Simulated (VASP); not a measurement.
Input of a VASP 6.6.1 run:

Contents of POSCAR:

```
KI
1.0
    0.1176702036      3.6619534435      3.6619534435
    3.6619534435      0.1176702036      3.6619534435
    3.6619534435      3.6619534435      0.1176702036
K I
1 1
Direct
    0.0000000000      0.0000000000      0.0000000000
    0.5000000000      0.5000000000      0.5000000000
```

File INCAR.step1:

```
SYSTEM = KI
PREC     = Accurate       ! precision mode
ENCUT    = 520            ! plane-wave cutoff, eV
EDIFF    = 1E-5           ! SCF threshold, eV
ISMEAR   = 0              ! smearing method
SIGMA    = 0.01           ! smearing width, eV
LREAL    = .FALSE.        ! projectors in reciprocal space
LASPH    = .TRUE.         ! aspherical terms in the spheres
NELM     = 100            ! most SCF steps
ALGO     = Normal         ! electronic algorithm
ISIF     = 2              ! what is computed and relaxed
LWAVE    = .TRUE.         ! write WAVECAR
LCHARG   = .FALSE.        ! write CHGCAR
GGA      = PE             ! functional
NBANDS   = 15             ! bands
```

INCAR.step2

```
SYSTEM = KI
PREC     = Accurate       ! precision mode
ENCUT    = 520            ! plane-wave cutoff, eV
EDIFF    = 1E-6           ! SCF threshold, eV
ISMEAR   = 0              ! smearing method
SIGMA    = 0.01           ! smearing width, eV
LREAL    = .FALSE.        ! projectors in reciprocal space
LASPH    = .TRUE.         ! aspherical terms in the spheres
NELM     = 100            ! most SCF steps
ALGO     = Normal         ! electronic algorithm
ISIF     = 2              ! what is computed and relaxed
LWAVE    = .FALSE.        ! write WAVECAR
LCHARG   = .FALSE.        ! write CHGCAR
GGA      = PE             ! functional
LHFCALC  = .TRUE.         ! exact exchange
HFSCREEN = 0.2079         ! screening, 1/A
PRECFOCK = Normal       
ISTART   = 1            
NBANDS   = 15             ! bands
```

File KPOINTS:

```
Automatic mesh
0
G
  4 4 4
  0 0 0
```

Potentials or basis: VASP PAW PBE potentials, release 64 (K_sv, I).

Command:

```sh
$ cat potpaw_PBE.64/K_sv/POTCAR potpaw_PBE.64/I/POTCAR > POTCAR
$ cp INCAR.step1 INCAR
$ mpirun -np 1 vasp_std > vasp.out
$ cp INCAR.step2 INCAR
$ mpirun -np 1 vasp_std > vasp.out
```

(1) What does it give for the band gap on the k mesh?

(2) Estimate the pressure.

## Answers

(1) 4.76 eV.

(2) -0.3 GPa.

Caveat: the cell differs from its parent crystal (strain along [111] +5.0%); the PAW data sets were made with another functional, which shifts forces and pressure a little; spin-orbit coupling is left out, which moves the levels of the heavy elements.

The HSE06 single point behind this (2 atoms in its input) took 20 min (wall time) on one MPI rank of AMD EPYC 7R43 (Zen 3). The host was shared with other jobs.
